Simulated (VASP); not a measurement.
# PtS2 (P-3m1) in VASP: further runs

The runs below take PtS2 through single point, with PBEsol+U.

Everything below comes from runs of VASP 6.6.1. Logs are shortened: lines on timing, memory, paths and dates and some standing lists are left out, and cuts for length are marked.

## 1. The cell of the first run

The structure is trigonal, space group P-3m1 (No. 164). Conventional cell: a = 3.543 Å, b = 3.543 Å, c = 5.039 Å, α = 90.00°, β = 90.00°, γ = 120.00°. Within 3.2 Å of Pt (site symmetry -3m) lie 6 S at 2.40 Å. Within 3.3 Å of S (site symmetry 3m) lie 3 Pt at 2.40 Å and 6 S at 3.25 Å.

## 2. Single point, PBEsol+U, collinear spin, zero start

INCAR reads:

```
PREC = Accurate ; ENCUT = 520
EDIFF = 1E-6 ; ISMEAR = 0
SIGMA = 0.05 ; LREAL = False
LASPH = True ; NELM = 150
ALGO = Normal ; ISIF = 2
LWAVE = False ; LCHARG = False
ISPIN = 2 ; MAGMOM = 0 0 0 0 0 0
LORBIT = 11 ; LMAXMIX = 4
LDAU = True ; LDAUTYPE = 2
LDAUL = 2 -1 ; LDAUU = 2 0
LDAUJ = 0 0 ; LDAUPRINT = 1
GGA = PS ; NBANDS = 35
```

KPOINTS reads:

```
regular mesh
0
Gamma
  7 7 3
```

POSCAR reads:

```
PtS2
1.0
    3.5431995400      0.0000000000      0.0000000000
   -1.7715997700      3.0685008100      0.0000000000
    0.0000000000      0.0000000000     10.0776001800
Pt S
2 4
Direct
    0.0000000000      0.0000000000      0.0000000000
    0.0000000000      0.0000000000      0.5000000000
    0.3333333333      0.6666666667      0.1250000000
    0.6666666667      0.3333333333      0.3750000000
    0.3333333333      0.6666666667      0.6250000000
    0.6666666667      0.3333333333      0.8750000000
```

Potentials or basis: VASP PAW PBE potentials, release 64 (Pt, S).

The run is started by

```sh
cat potpaw_PBE.64/Pt/POTCAR potpaw_PBE.64/S/POTCAR > POTCAR
mpirun -np 1 vasp_std > vasp.out
```

OUTCAR:

```text
PREC = Accurate
   ENCUT = 520
   EDIFF = 1E-6
   ISMEAR = 0
   LREAL = False
   LASPH = True
   NELM = 150
   ISIF = 2
   ISPIN = 2
   LORBIT = 11
   GGA = PS

 ion  position               nearest neighbor table
   1  0.000  0.000  0.000-   3 2.40   6 2.40   6 2.40   3 2.40   6 2.40   3 2.40
   2  0.000  0.000  0.500-   5 2.40   4 2.40   5 2.40   4 2.40   4 2.40   5 2.40
   3  0.333  0.667  0.125-   1 2.40   1 2.40   1 2.40
   4  0.667  0.333  0.375-   2 2.40   2 2.40   2 2.40
   5  0.333  0.667  0.625-   2 2.40   2 2.40   2 2.40
   6  0.667  0.333  0.875-   1 2.40   1 2.40   1 2.40

  LATTYP: Found a hexagonal cell.
 ALAT       =     3.5431995400
 C/A-ratio  =     2.8442090450

  Lattice vectors:

 A1 = (   3.5431995400,   0.0000000000,   0.0000000000)
 A2 = (  -1.7715997700,   3.0685008100,   0.0000000000)
 A3 = (   0.0000000000,   0.0000000000,  10.0776001800)

Analysis of symmetry for initial positions (statically):
=====================================================================
 Subroutine PRICEL returns following result:

  LATTYP: Found a hexagonal cell.
 ALAT       =     3.5431995400
 C/A-ratio  =     1.4221045225
[... 12 lines left out ...]
 Subroutine GETGRP returns: Found 12 space group operations
 (whereof 12 operations were pure point group operations)
 out of a pool of 24 trial point group operations.

The static configuration has the point symmetry D_3d.

Analysis of symmetry for dynamics (positions and initial velocities):
=====================================================================
 Subroutine PRICEL returns following result:

  LATTYP: Found a hexagonal cell.
 ALAT       =     3.5431995400
 C/A-ratio  =     1.4221045225
[... 12 lines left out ...]
 Subroutine GETGRP returns: Found 12 space group operations
 (whereof 12 operations were pure point group operations)
 out of a pool of 24 trial point group operations.

The dynamic configuration has the point symmetry D_3d.

Analysis of structural, dynamic, and magnetic symmetry:
=====================================================================
 Subroutine PRICEL returns following result:

  LATTYP: Found a hexagonal cell.
 ALAT       =     3.5431995400
 C/A-ratio  =     1.4221045225
[... 12 lines left out ...]
 Subroutine GETGRP returns: Found 12 space group operations
 (whereof 12 operations were pure point group operations)
 out of a pool of 24 trial point group operations.

The overall configuration has the point symmetry D_3d.

 Subroutine INISYM returns: Found 12 space group operations
 (whereof 12 operations are pure point group operations),
 and found     2 'primitive' translations

----------------------------------------------------------------------------------------

                                     Primitive cell

  volume of cell :      54.7834

  direct lattice vectors                    reciprocal lattice vectors
     3.543199540  0.000000000  0.000000000     0.282230789  0.162946022  0.000000000
    -1.771599770  3.068500810  0.000000000     0.000000000  0.325892044  0.000000000
     0.000000000  0.000000000  5.038800090     0.000000000  0.000000000  0.198459947

  length of vectors
     3.543199540  3.543199538  5.038800090     0.325892043  0.325892044  0.198459947

  position of ions in fractional coordinates (direct lattice)
     0.000000000  0.000000000  0.000000000
[... 146 lines left out ...]
  o =  0.9118  v =  0.0000  0.0000  1.0000  0.0000  0.0000  0.0000  0.0000  0.0000  0.0000  0.0000      0.0000  0.0000  0.0000  0.0000  0.0000  0.0000  0.0000  0.0000  0.0000  0.0000
  o =  0.9118  v =  0.0000  0.0000  0.0000  0.0000  0.0000  0.0000  0.0000  1.0000  0.0000  0.0000      0.0000  0.0000  0.0000  0.0000  0.0000  0.0000  0.0000  0.0000  0.0000  0.0000
  o =  0.9126  v =  0.0000 -0.5833  0.0000 -0.0000 -0.8123  0.0000  0.0000  0.0000  0.0000  0.0000      0.0000  0.0000  0.0000  0.0000  0.0000  0.0000  0.0000  0.0000  0.0000  0.0000
  o =  0.9126  v = -0.8123  0.0000  0.0000 -0.5833  0.0000  0.0000  0.0000  0.0000  0.0000  0.0000      0.0000  0.0000  0.0000  0.0000  0.0000  0.0000  0.0000  0.0000  0.0000  0.0000
  o =  0.9126  v =  0.0000  0.0000  0.0000  0.0000  0.0000  0.0000 -0.5833  0.0000 -0.0000 -0.8123      0.0000  0.0000  0.0000  0.0000  0.0000  0.0000  0.0000  0.0000  0.0000  0.0000
  o =  0.9126  v =  0.0000  0.0000  0.0000  0.0000  0.0000 -0.8123  0.0000  0.0000 -0.5833  0.0000      0.0000  0.0000  0.0000  0.0000  0.0000  0.0000  0.0000  0.0000  0.0000  0.0000

atom =   2  type =  1  l = 2

 onsite density matrix

spin component  1

  0.8305 -0.0000 -0.0000  0.1144 -0.0000
 -0.0000  0.7534 -0.0000 -0.0000  0.1144
 -0.0000 -0.0000  0.9118  0.0000 -0.0000
  0.1144 -0.0000  0.0000  0.7534  0.0000
 -0.0000  0.1144 -0.0000  0.0000  0.8305

spin component  2

  0.8305 -0.0000 -0.0000  0.1144 -0.0000
 -0.0000  0.7534 -0.0000 -0.0000  0.1144
 -0.0000 -0.0000  0.9118  0.0000 -0.0000
  0.1144 -0.0000  0.0000  0.7534  0.0000
 -0.0000  0.1144 -0.0000  0.0000  0.8305

 occupancies and eigenvectors

  o =  0.6712  v =  0.0000  0.0000  0.0000  0.0000  0.0000  0.0000 -0.8123  0.0000  0.0000  0.5833      0.0000  0.0000  0.0000  0.0000  0.0000  0.0000  0.0000  0.0000  0.0000  0.0000
  o =  0.6712  v =  0.0000  0.0000  0.0000  0.0000  0.0000  0.5833  0.0000  0.0000 -0.8123  0.0000      0.0000  0.0000  0.0000  0.0000  0.0000  0.0000  0.0000  0.0000  0.0000  0.0000
  o =  0.6712  v =  0.0000 -0.8123  0.0000  0.0000  0.5833  0.0000  0.0000  0.0000  0.0000  0.0000      0.0000  0.0000  0.0000  0.0000  0.0000  0.0000  0.0000  0.0000  0.0000  0.0000
  o =  0.6712  v =  0.5833  0.0000  0.0000 -0.8123  0.0000  0.0000  0.0000  0.0000  0.0000  0.0000      0.0000  0.0000  0.0000  0.0000  0.0000  0.0000  0.0000  0.0000  0.0000  0.0000
  o =  0.9118  v =  0.0000 -0.0000 -1.0000  0.0000 -0.0000  0.0000  0.0000  0.0000  0.0000  0.0000      0.0000  0.0000  0.0000  0.0000  0.0000  0.0000  0.0000  0.0000  0.0000  0.0000
  o =  0.9118  v =  0.0000  0.0000  0.0000  0.0000  0.0000  0.0000 -0.0000 -1.0000  0.0000 -0.0000      0.0000  0.0000  0.0000  0.0000  0.0000  0.0000  0.0000  0.0000  0.0000  0.0000
  o =  0.9126  v =  0.0000 -0.5833  0.0000 -0.0000 -0.8123  0.0000  0.0000  0.0000  0.0000  0.0000      0.0000  0.0000  0.0000  0.0000  0.0000  0.0000  0.0000  0.0000  0.0000  0.0000
  o =  0.9126  v = -0.8123  0.0000  0.0000 -0.5833  0.0000  0.0000  0.0000  0.0000  0.0000  0.0000      0.0000  0.0000  0.0000  0.0000  0.0000  0.0000  0.0000  0.0000  0.0000  0.0000
  o =  0.9126  v =  0.0000  0.0000  0.0000  0.0000  0.0000  0.0000 -0.5833  0.0000 -0.0000 -0.8123      0.0000  0.0000  0.0000  0.0000  0.0000  0.0000  0.0000  0.0000  0.0000  0.0000
  o =  0.9126  v =  0.0000  0.0000  0.0000  0.0000  0.0000 -0.8123  0.0000  0.0000 -0.5833  0.0000      0.0000  0.0000  0.0000  0.0000  0.0000  0.0000  0.0000  0.0000  0.0000  0.0000

 number of electron      44.0000000 magnetization      -0.0000000

 Free energy of the ion-electron system (eV)
  ---------------------------------------------------
  ext. energy  EPLUGINS =         0.00000000
  ---------------------------------------------------
  free energy    TOTEN  =       -31.10667972 eV

  energy without entropy =      -31.10667964  energy(sigma->0) =      -31.10667968

 E-fermi :   6.9049     XC(G=0): -10.8753

 val. band max:        6.7587624755   @ k =   0.0000   0.0000   0.0000
 cond. band min:       7.0649207976   @ k =   0.2857   0.0000   0.3333
 fundamental gap:      0.3061583220
 Fermi energy:         6.9048671166

 spin component 1

 k-point     1 :       0.0000    0.0000    0.0000
  band No.  band energies     occupation
      1      -8.5148      1.00000
      2      -8.0130      1.00000
      3      -6.6759      1.00000
      4      -5.6648      1.00000
      5      -0.5618      1.00000
      6       0.1105      1.00000
[... 729 lines left out ...]
     33      15.4645      0.00000
     34      15.5894      0.00000
 Fermi energy:         6.9048671166

 spin component 2

 k-point     1 :       0.0000    0.0000    0.0000
  band No.  band energies     occupation
      1      -8.5148      1.00000
      2      -8.0130      1.00000
      3      -6.6759      1.00000
      4      -5.6648      1.00000
      5      -0.5618      1.00000
      6       0.1105      1.00000
[... 729 lines left out ...]
     33      15.4645      0.00000
     34      15.5894      0.00000
 [bands above 34 left out]

------------------------ aborting loop because EDIFF is reached ----------------------------------------

  FORCE on cell =-STRESS in cart. coord.  units (eV):
  Direction    XX          YY          ZZ          XY          YZ          ZX
  --------------------------------------------------------------------------------------
  -------------------------------------------------------------------------------------
  Total       -2.6238905     -2.6238905     -3.5053482      0.0000000     -0.0000000      0.0000000
  in kB      -38.3687195    -38.3687194    -51.2581315      0.0000000     -0.0000000      0.0000000
  external PRESSURE =     -42.6651901 kB  Pullay stress =       0.0000000 kB

 VOLUME and BASIS-vectors are now :
 -----------------------------------------------------------------------------
  energy-cutoff  :      520.00
  volume of cell :      109.57
      direct lattice vectors                 reciprocal lattice vectors
     3.543199540  0.000000000  0.000000000     0.282230789  0.162946022  0.000000000
    -1.771599770  3.068500810  0.000000000     0.000000000  0.325892044  0.000000000
     0.000000000  0.000000000 10.077600180     0.000000000  0.000000000  0.099229974

 POSITION                                       TOTAL-FORCE (eV/Angst)
 -----------------------------------------------------------------------------------
      0.00000      0.00000      0.00000         0.000000     -0.000000      0.000000
      0.00000      0.00000      5.03880         0.000000     -0.000000      0.000000
     -0.00000      2.04567      1.25970         0.000000     -0.000000     -0.665964
      1.77160      1.02283      3.77910        -0.000000      0.000000      0.665964
     -0.00000      2.04567      6.29850         0.000000     -0.000000     -0.665964
      1.77160      1.02283      8.81790        -0.000000      0.000000      0.665964
 -----------------------------------------------------------------------------------
    total drift:                               -0.000000     -0.000000      0.000000

  FREE ENERGIE OF THE ION-ELECTRON SYSTEM (eV)
  ---------------------------------------------------
  free  energy   TOTEN  =       -31.1066797181 eV

  energy  without entropy=      -31.1066796397  energy(sigma->0) =      -31.10667968

 total charge

# of ion       s       p       d       tot
------------------------------------------
    1        0.673   0.747   8.103   9.524
    2        0.673   0.747   8.103   9.524
    3        1.359   2.236   0.000   3.595
    4        1.359   2.236   0.000   3.595
    5        1.359   2.236   0.000   3.595
    6        1.359   2.236   0.000   3.595
--------------------------------------------------
tot          6.784  10.440  16.206  33.430

 magnetization (x)

# of ion       s       p       d       tot
------------------------------------------
    1       -0.000  -0.000   0.000  -0.000
    2       -0.000  -0.000   0.000  -0.000
    3        0.000   0.000   0.000   0.000
    4        0.000   0.000   0.000   0.000
    5        0.000   0.000   0.000   0.000
    6        0.000   0.000   0.000   0.000
--------------------------------------------------
tot         -0.000  -0.000   0.000   0.000
```

It took 3.2 min on 1 thread of Intel Xeon Platinum 8488C (Sapphire Rapids), shared host; peak memory 0.34 GiB.

Results:

```
Free energy                                           : -31.1067 eV
Pressure                                              : -4.3 GPa
Largest force                                         : 0.666 eV/Å
Band gap on the k mesh                                : 0.31 eV
Net moment                                            : 0.00 μB per cell
Valence electrons inside the program's atomic spheres : Pt 9.52; S 3.60
```

Forces on the atoms (eV/Å):
```
Pt   0.000  0.000  0.000
Pt   0.000  0.000  0.000
S    0.000  0.000 -0.666
S    0.000  0.000  0.666
S    0.000  0.000 -0.666
S    0.000  0.000  0.666
```

Levels at points of the mesh, in eV from the valence-band top:
Spin up:
| k point | band 18 | band 19 | band 20 | band 21 | band 22 | band 23 | band 24 | band 25 | band 26 | band 27 |
| --- | --- | --- | --- | --- | --- | --- | --- | --- | --- | --- |
| (0.00, 0.00, 0.00) | -1.45 | -1.45 | -1.12 | -1.12 | 0.00 | 1.68 | 1.68 | 2.36 | 2.36 | 4.38 |
Spin down:
| k point | band 18 | band 19 | band 20 | band 21 | band 22 | band 23 | band 24 | band 25 | band 26 | band 27 |
| --- | --- | --- | --- | --- | --- | --- | --- | --- | --- | --- |
| (0.00, 0.00, 0.00) | -1.45 | -1.45 | -1.12 | -1.12 | 0.00 | 1.68 | 1.68 | 2.36 | 2.36 | 4.38 |

Eigenvalues of the final occupation matrices:
| site | spin | trace | eigenvalues |
| --- | --- | --- | --- |
| site 1 d | 1 | 4.08 | 0.67 0.67 0.91 0.91 0.91 |
| site 1 d | 2 | 4.08 | 0.67 0.67 0.91 0.91 0.91 |
| site 2 d | 1 | 4.08 | 0.67 0.67 0.91 0.91 0.91 |
| site 2 d | 2 | 4.08 | 0.67 0.67 0.91 0.91 0.91 |

Caveat: the cell stands under tension; the PAW data sets were made with another functional, which shifts forces and pressure a little; spin-orbit coupling is left out, which moves the levels of the heavy elements. A k mesh can miss the band edges.

## 3. Single point, PBEsol+U, collinear spin

INCAR reads:

```
SYSTEM = PtS2
ALGO = Normal
EDIFF = 1E-6
ENCUT = 520
GGA = PS
ISIF = 2
ISMEAR = 0
ISPIN = 2
LASPH = .True.
LCHARG = .True.
LDAU = .True.
LDAUJ = 0 0
LDAUL = 2 -1
LDAUPRINT = 1
LDAUTYPE = 2
LDAUU = 2 0
LELF = .True.
LMAXMIX = 4
LORBIT = 11
LREAL = .False.
LVHAR = .True.
LWAVE = .False.
MAGMOM = 4 -4 0 0 0 0
NBANDS = 35
NELM = 150
PREC = Accurate
SIGMA = 0.05
```

KPOINTS reads:

```
k-points
0
Gamma
  7 7 3
  0 0 0
```

POSCAR is that of step 2.

Potentials or basis: VASP PAW PBE potentials, release 64 (Pt, S).

The run is started by

```sh
cat potpaw_PBE.64/Pt/POTCAR potpaw_PBE.64/S/POTCAR > POTCAR
mpirun -np 1 vasp_std > vasp.out
```

It took 3.2 min on 1 thread of Intel Xeon Platinum 8488C (Sapphire Rapids), shared host; peak memory 0.34 GiB.

It converged, with:

| Quantity | Value |
| --- | --- |
| Free energy | -31.1067 eV |
| Pressure | -4.3 GPa |
| Largest force | 0.666 eV/Å |
| Band gap on the k mesh | 0.31 eV |
| Net moment | 0.00 μB per cell |
| Valence electrons inside the program's atomic spheres | Pt 9.52; S 3.60 |

Forces in eV/Å, atoms in the order of the input:
```
Pt   0.000  0.000  0.000
Pt   0.000  0.000  0.000
S    0.000  0.000 -0.666
S    0.000  0.000  0.666
S    0.000  0.000 -0.666
S    0.000  0.000  0.666
```

Stress tensor (GPa, compression positive):
```
-3.84  0.00  0.00
 0.00 -3.84  0.00
 0.00  0.00 -5.13
```

Levels at points of the mesh, in eV from the valence-band top:
Spin up:
| k point | band 18 | band 19 | band 20 | band 21 | band 22 | band 23 | band 24 | band 25 | band 26 | band 27 |
| --- | --- | --- | --- | --- | --- | --- | --- | --- | --- | --- |
| (0.00, 0.00, 0.00) | -1.45 | -1.45 | -1.12 | -1.12 | 0.00 | 1.68 | 1.68 | 2.36 | 2.36 | 4.38 |
Spin down:
```csv
k point,band 20,band 21,band 22,band 23,band 24,band 25
"(0.00, 0.00, 0.00)",-1.12,-1.12,0.00,1.68,1.68,2.36
```

Eigenvalues of the final occupation matrices:
```tsv
site	spin	trace	eigenvalues
site 1 d	1	4.08	0.67 0.67 0.91 0.91 0.91
site 1 d	2	4.08	0.67 0.67 0.91 0.91 0.91
site 2 d	1	4.08	0.67 0.67 0.91 0.91 0.91
site 2 d	2	4.08	0.67 0.67 0.91 0.91 0.91
```

Caveat: the cell stands under tension; the PAW data sets were made with another functional, which shifts forces and pressure a little; spin-orbit coupling is left out, which moves the levels of the heavy elements.
